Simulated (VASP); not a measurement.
# V2O5 in VASP: single point with PBE+D3(BJ)+U

Aim: the single point of V2O5 with PBE+D3(BJ)+U.

Program: VASP 6.6.1. These are calculated values, not measurements. Logs are shortened: lines on timing, memory, paths and dates and some standing lists are left out, and cuts for length are marked.

## Step 1: The cell of the first run

The typed cell holds 14 atoms: a = 11.531 Å, b = 4.405 Å, c = 3.573 Å, α = 90.00°, β = 90.00°, γ = 90.00°.

## Step 2: Single point, PBE+D3(BJ)+U

Input file INCAR:

```
PREC = Accurate ; ENCUT = 520
EDIFF = 1E-7 ; ISMEAR = 0
SIGMA = 0.1 ; LREAL = False
LASPH = True ; NELM = 150
ALGO = Normal ; ISIF = 2
LWAVE = False ; LCHARG = False
LMAXMIX = 4 ; LDAU = True
LDAUTYPE = 2 ; LDAUL = 2 -1
LDAUU = 3.25 0 ; LDAUJ = 0 0
LDAUPRINT = 1 ; GGA = PE
IVDW = 12 ; NBANDS = 69
```

Input file KPOINTS:

```
regular mesh
0
Gamma
  2 4 6
```

Input file POSCAR:

```
V2O5
1.0
   11.5307029872      0.0000000000      0.0000000000
    0.0000000000      4.4051494282      0.0000000000
    0.0000000000      0.0000000000      3.5733655731
V O
4 10
Direct
    0.1487951489      0.1144980673     -0.0499674899
    0.3512048511      0.8855019327      0.4500325101
    0.8512048511      0.1144980673     -0.0499674899
    0.6487951489      0.8855019327      0.4500325101
    0.0000000000      0.0031958462      0.9500032775
    0.5000000000      0.9968041538      0.4500032775
    0.1458296793      0.4742294465      0.9499797427
    0.3541703207      0.5257705535      0.4499797427
    0.8541703207      0.4742294465      0.9499797427
    0.6458296793      0.5257705535      0.4499797427
    0.1813113124      0.0060608532      0.4499861085
    0.3186886876      0.9939391468      0.9499861085
    0.8186886876      0.0060608532      0.4499861085
    0.6813113124      0.9939391468      0.9499861085
```

Potentials or basis: VASP PAW PBE potentials, release 64 (V_sv, O).

On the command line:

```bash
$ cat potpaw_PBE.64/V_sv/POTCAR potpaw_PBE.64/O/POTCAR > POTCAR
$ mpirun -np 1 vasp_std > vasp.out
```

OUTCAR:

```text
PREC = Accurate
   ENCUT = 520
   EDIFF = 1E-7
   ISMEAR = 0
   LREAL = False
   LASPH = True
   NELM = 150
   ISIF = 2
   GGA = PE
   IVDW = 12
 IVDW          = 12

 ion  position               nearest neighbor table
   1  0.149  0.114  0.950-   7 1.59   5 1.78  11 1.89  11 1.89  12 2.03
   2  0.351  0.886  0.450-   8 1.59   6 1.78  12 1.89  12 1.89  11 2.03
   3  0.851  0.114  0.950-   9 1.59   5 1.78  13 1.89  13 1.89  14 2.03
   4  0.649  0.886  0.450-  10 1.59   6 1.78  14 1.89  14 1.89  13 2.03
   5  0.000  0.003  0.950-   1 1.78   3 1.78
   6  0.500  0.997  0.450-   2 1.78   4 1.78
   7  0.146  0.474  0.950-   1 1.59
   8  0.354  0.526  0.450-   2 1.59
   9  0.854  0.474  0.950-   3 1.59
  10  0.646  0.526  0.450-   4 1.59
  11  0.181  0.006  0.450-   1 1.89   1 1.89   2 2.03
  12  0.319  0.994  0.950-   2 1.89   2 1.89   1 2.03
  13  0.819  0.006  0.450-   3 1.89   3 1.89   4 2.03
  14  0.681  0.994  0.950-   4 1.89   4 1.89   3 2.03

  LATTYP: Found a simple orthorhombic cell.
 ALAT       =     3.5733655731
 B/A-ratio  =     1.2327732324
 C/A-ratio  =     3.2268467223

  Lattice vectors:

 A1 = (   0.0000000000,   0.0000000000,  -3.5733655731)
 A2 = (   0.0000000000,   4.4051494282,   0.0000000000)
 A3 = (  11.5307029872,   0.0000000000,   0.0000000000)

Analysis of symmetry for initial positions (statically):
=====================================================================
 Subroutine PRICEL returns:
 Original cell was already a primitive cell.

 Routine SETGRP: Setting up the symmetry group for a
 simple orthorhombic supercell.

 Subroutine GETGRP returns: Found  4 space group operations
 (whereof  2 operations were pure point group operations)
 out of a pool of  8 trial point group operations.

The static configuration has the point symmetry C_1h.
 The point group associated with its full space group is C_2v.

[... 301 lines left out ...]
  o =  0.1649  v =  0.0000  0.0000  0.0000  0.0000  0.0000  0.0001  0.0930  0.0002 -0.9957 -0.0000      0.0000  0.0000  0.0000  0.0000  0.0000  0.0000  0.0000  0.0000  0.0000  0.0000
  o =  0.2867  v = -0.9272 -0.0044  0.3092 -0.0004 -0.2112  0.0000  0.0000  0.0000  0.0000  0.0000      0.0000  0.0000  0.0000  0.0000  0.0000  0.0000  0.0000  0.0000  0.0000  0.0000
  o =  0.2867  v =  0.0000  0.0000  0.0000  0.0000  0.0000 -0.9272 -0.0044  0.3092 -0.0004 -0.2112      0.0000  0.0000  0.0000  0.0000  0.0000  0.0000  0.0000  0.0000  0.0000  0.0000
  o =  0.2891  v = -0.0044  0.9957  0.0009  0.0930 -0.0005  0.0000  0.0000  0.0000  0.0000  0.0000      0.0000  0.0000  0.0000  0.0000  0.0000  0.0000  0.0000  0.0000  0.0000  0.0000
  o =  0.2891  v =  0.0000  0.0000  0.0000  0.0000  0.0000 -0.0044  0.9957  0.0009  0.0930 -0.0005      0.0000  0.0000  0.0000  0.0000  0.0000  0.0000  0.0000  0.0000  0.0000  0.0000
  o =  0.3403  v =  0.0000  0.0000  0.0000  0.0000  0.0000  0.3718  0.0007  0.8274  0.0002 -0.4209      0.0000  0.0000  0.0000  0.0000  0.0000  0.0000  0.0000  0.0000  0.0000  0.0000
  o =  0.3403  v =  0.3718  0.0007  0.8274  0.0002 -0.4209  0.0000  0.0000  0.0000  0.0000  0.0000      0.0000  0.0000  0.0000  0.0000  0.0000  0.0000  0.0000  0.0000  0.0000  0.0000
  o =  0.4829  v = -0.0446 -0.0002  0.4688  0.0001  0.8822  0.0000  0.0000  0.0000  0.0000  0.0000      0.0000  0.0000  0.0000  0.0000  0.0000  0.0000  0.0000  0.0000  0.0000  0.0000
  o =  0.4829  v =  0.0000  0.0000  0.0000  0.0000  0.0000 -0.0446 -0.0002  0.4688  0.0001  0.8822      0.0000  0.0000  0.0000  0.0000  0.0000  0.0000  0.0000  0.0000  0.0000  0.0000

 number of electron     112.0000009 magnetization

 Free energy of the ion-electron system (eV)
  ---------------------------------------------------
  ext. energy  EPLUGINS =         0.00000000
  ---------------------------------------------------
  free energy    TOTEN  =      -104.00298094 eV

  energy without entropy =     -104.00298094  energy(sigma->0) =     -104.00298094

 E-fermi :   1.3433     XC(G=0):  -9.6906

 val. band max:        0.8256115911   @ k =   0.0000   0.5000   0.5000
 cond. band min:       3.1095456930   @ k =   0.0000   0.0000   0.0000
 fundamental gap:      2.2839341019
 Fermi energy:         1.3432918954

 k-point     1 :       0.0000    0.0000    0.0000
  band No.  band energies     occupation
      1     -63.7288      2.00000
      2     -63.7269      2.00000
      3     -63.7174      2.00000
      4     -63.7155      2.00000
      5     -37.6888      2.00000
      6     -37.6839      2.00000
[... 1693 lines left out ...]
     67       5.2293      0.00000
     68       5.2293      0.00000
 [bands above 68 left out]

------------------------ aborting loop because EDIFF is reached ----------------------------------------

 Edisp (eV)   -2.24580

 E8    (eV) :    -0.8336

  FORCE on cell =-STRESS in cart. coord.  units (eV):
  Direction    XX          YY          ZZ          XY          YZ          ZX
  --------------------------------------------------------------------------------------
  -------------------------------------------------------------------------------------
  Total       3.27325     5.29255     3.18909     0.00000     0.00000     0.00000
  in kB      28.89320    46.71772    28.15029     0.00000     0.00000     0.00000
  external pressure =       34.59 kB  Pullay stress =        0.00 kB

 VOLUME and BASIS-vectors are now :
 -----------------------------------------------------------------------------
  energy-cutoff  :      520.00
  volume of cell :      181.51
      direct lattice vectors                 reciprocal lattice vectors
    11.530702987  0.000000000  0.000000000     0.086724981  0.000000000  0.000000000
     0.000000000  4.405149428  0.000000000     0.000000000  0.227007055  0.000000000
     0.000000000  0.000000000  3.573365573     0.000000000  0.000000000  0.279848221

 POSITION                                       TOTAL-FORCE (eV/Angst)
 -----------------------------------------------------------------------------------
      1.71571      0.50438      3.39481         0.223745     -0.663460     -0.001603
      4.04964      3.90077      1.60813        -0.223745      0.663460     -0.001603
      9.81499      0.50438      3.39481        -0.223745     -0.663460     -0.001603
      7.48106      3.90077      1.60813         0.223745      0.663460     -0.001603
      0.00000      0.01408      3.39471         0.000000     -0.124791     -0.000324
      5.76535      4.39107      1.60803         0.000000      0.124791     -0.000324
      1.68152      2.08905      3.39462        -0.044208      0.790062      0.000083
      4.08383      2.31610      1.60794         0.044208     -0.790062      0.000083
      9.84918      2.08905      3.39462         0.044208      0.790062      0.000083
      7.44687      2.31610      1.60794        -0.044208     -0.790062      0.000083
      2.09065      0.02670      1.60796        -0.077831     -0.056272      0.001681
      3.67470      4.37845      3.39465         0.077831      0.056272      0.001681
      9.44006      0.02670      1.60796         0.077831     -0.056272      0.001681
      7.85600      4.37845      3.39465        -0.077831      0.056272      0.001681
 -----------------------------------------------------------------------------------
    total drift:                               -0.000000      0.000000     -0.001000

  FREE ENERGIE OF THE ION-ELECTRON SYSTEM (eV)
  ---------------------------------------------------
  free  energy   TOTEN  =      -106.2487770953 eV

  energy  without entropy=     -106.2487770953  energy(sigma->0) =     -106.24877710
```

Run time: 4.8 min. Hardware: 1 thread of Intel Xeon 6975P-C (Granite Rapids), shared host; peak memory 0.41 GiB.

Results:

* Free energy: -106.2488 eV
* Pressure: 3.5 GPa
* Largest force: 0.791 eV/Å
* Band gap on the k mesh: 2.28 eV (least direct gap 2.53 eV)
* Dispersion energy per atom: -0.160 eV

Forces on the atoms (eV/Å):
```
V    0.224 -0.663 -0.002
V   -0.224  0.663 -0.002
V   -0.224 -0.663 -0.002
V    0.224  0.663 -0.002
O    0.000 -0.125  0.000
O    0.000  0.125  0.000
O   -0.044  0.790  0.000
O    0.044 -0.790  0.000
O    0.044  0.790  0.000
O   -0.044 -0.790  0.000
O   -0.078 -0.056  0.002
O    0.078  0.056  0.002
O    0.078 -0.056  0.002
O   -0.078  0.056  0.002
```

Eigenvalues of the final occupation matrices:
| site | spin | trace | eigenvalues |
| --- | --- | --- | --- |
| site 1 d | 1 | 1.56 | 0.16 0.29 0.29 0.34 0.48 |
| site 1 d | 2 | 1.56 | 0.16 0.29 0.29 0.34 0.48 |
| site 2 d | 1 | 1.56 | 0.16 0.29 0.29 0.34 0.48 |
| site 2 d | 2 | 1.56 | 0.16 0.29 0.29 0.34 0.48 |
| site 3 d | 1 | 1.56 | 0.16 0.29 0.29 0.34 0.48 |
| site 3 d | 2 | 1.56 | 0.16 0.29 0.29 0.34 0.48 |
| site 4 d | 1 | 1.56 | 0.16 0.29 0.29 0.34 0.48 |
| site 4 d | 2 | 1.56 | 0.16 0.29 0.29 0.34 0.48 |

Caveat: the cell stands under pressure. A k mesh can miss the band edges.
